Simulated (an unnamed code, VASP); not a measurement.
**Two plane-wave programs on SnSe2**

```
Sn Se
1.0
     3.75304    0.00000    0.00000
    -1.87652    3.25023    0.00000
     0.00000    0.00000   32.00000
Sn Se
1 2
Direct
  0.00000 0.00000 0.50000
  0.33333 0.66667 0.55387
  0.33333 0.66667 0.44613
```

Alike in both runs: functional PBE; dispersion D3(BJ); k mesh 12 × 12 × 1; occupations gaussian, width 0.1 eV; no spin polarisation.

The unnamed code relaxed the structure, and its values are those at the end. VASP's run is a single point on that final structure, the one shown.

```csv
,VASP,unnamed code
version,VASP 6.6.1,unnamed code
potentials or method,"VASP PAW PBE potentials, release 64 (Sn_d, Se), cutoff 400 eV","scalar-relativistic, plane waves, PAW"
valence electrons in the cell,26,46
```

```tsv
	VASP	unnamed code	unnamed code less VASP
gap on the k mesh at the Fermi level (eV)	none	none	-
rms of the force components (eV/Å)	0.006	0.001	-0.0055
work function, face that differs most (eV)	5.56	5.56	-0.001
```

A gap of «none» marks a metal or a gap that the smearing closes. VASP's potentials hold 26 valence electrons a cell and the unnamed code's 46, so a difference there can come from the potentials and not from the codes.

How long it took:

- unnamed code: 81 s of wall time on 1 thread of an AMD EPYC 7R13 (Zen 3), started by `dft run input.yaml --threads 1 --pin off --max-ram 2560MiB --backend cpu --events-out ev --progress --plain --runs-dir out`.

Each time is that of a single run on a shared host, so it is rough. The unnamed code's time covers its whole relaxation, of 4 steps. The unnamed code was a development build.
